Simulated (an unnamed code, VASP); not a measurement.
**Two plane-wave programs on GdO**

```
Gd O
1.0
     3.11330    0.00000    0.00000
    -1.55665    2.69620    0.00000
     0.00000    0.00000    3.03843
Gd O
1 1
Direct
  0.00000 0.00000 0.00000
  0.66667 0.33333 0.50000
```

Alike in both runs: functional PBEsol; k mesh 10 × 10 × 9; occupations fermi-dirac, width 0.05 eV; non-collinear spin, spin-orbit coupling.

|  | VASP | unnamed code |
| --- | --- | --- |
| version | VASP 6.6.1 | unnamed code |
| potentials or method | VASP PAW PBE potentials, release 64 (Gd, O) | unnamed-code PAW |
| plane-wave cutoff (eV) | 520 | 420 |
| valence electrons in the cell | 24 | 24 |
| task | single point | band structure |

The unnamed code gave:

* pressure (GPa): 22.3
* traceless stress, the component that is largest in VASP (GPa): -2.55
* net moment per atom (μB): 3.50

Q: Which values does VASP return?

A: Pressure (GPa): 22.9; traceless stress, the component that is largest in VASP (GPa): -2.39; net moment per atom (μB): 3.51.

VASP's potentials were made for PBE, not for PBEsol.

Run times:

|  | VASP | unnamed code |
| --- | --- | --- |
| wall time | not given | 7.1 min |
| run on | 1 core | 2 threads |
| processor | Intel Xeon Platinum 8259CL (Skylake/Cascade Lake) | Arm Neoverse V2 |
| launch command | `mpirun -np 1 vasp_ncl > vasp.out` | `dft run input.yaml --threads 2 --pin off --max-ram 5632MiB --backend cpu --events-out ev --progress --plain --runs-dir out` |

Each run was timed once on a shared host, so it is rough. A time includes anything else that the run computed. The unnamed code was a development build.
